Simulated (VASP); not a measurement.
A run of VASP 6.6.1 is set up as follows.

INCAR

```
SYSTEM = YGaC6N6
ALGO = Normal
EDIFF = 1E-6
ENCUT = 1330
GGA = PE
GGA_COMPAT = .FALSE.
ISIF = 2
ISMEAR = 0
LASPH = .TRUE.
LCHARG = .FALSE.
LREAL = .FALSE.
LWAVE = .FALSE.
NBANDS = 52
NELM = 120
PREC = Accurate
SIGMA = 0.1
```

Contents of KPOINTS:

```
k-points
0
G
  4 4 4
  0 0 0
```

POSCAR

```
YGaC6N6
1.0
    0.0000000000      5.6687836510      5.6687836510
    5.6687836510      0.0000000000      5.6687836510
    5.6687836510      5.6687836510      0.0000000000
Y Ga C N
1 1 6 6
Direct
    0.5000000000      0.5000000000      0.5000000000
    0.0000000000      0.0000000000      0.0000000000
    0.8113273824      0.1886726176      0.1886726176
    0.1886726176      0.8113273824      0.1886726176
    0.1886726176      0.1886726176      0.8113273824
    0.1886726176      0.8113273824      0.8113273824
    0.8113273824      0.1886726176      0.8113273824
    0.8113273824      0.8113273824      0.1886726176
    0.7084930478      0.2915069522      0.2915069522
    0.2915069522      0.7084930478      0.2915069522
    0.2915069522      0.2915069522      0.7084930478
    0.2915069522      0.7084930478      0.7084930478
    0.7084930478      0.2915069522      0.7084930478
    0.7084930478      0.7084930478      0.2915069522
```

Potentials or basis: VASP PAW PBE potentials, release 64 (Y_sv, Ga_d, C_h, N_h).

Run with:

```bash
$ cat potpaw_PBE.64/Y_sv/POTCAR potpaw_PBE.64/Ga_d/POTCAR potpaw_PBE.64/C_h/POTCAR potpaw_PBE.64/N_h/POTCAR > POTCAR
$ mpirun -np 1 vasp_std > vasp.out
```

(1) Estimate the band gap on the k mesh.

(2) Predict the pressure.

Results:

(1) 4.24 eV (least direct gap 4.32 eV).

(2) 0.1 GPa.

Run time: the PBE single point behind this (14 atoms in its input) took 32 min of wall time on one MPI rank of Intel Xeon Platinum 8259CL (Skylake/Cascade Lake). The host was shared with other jobs.
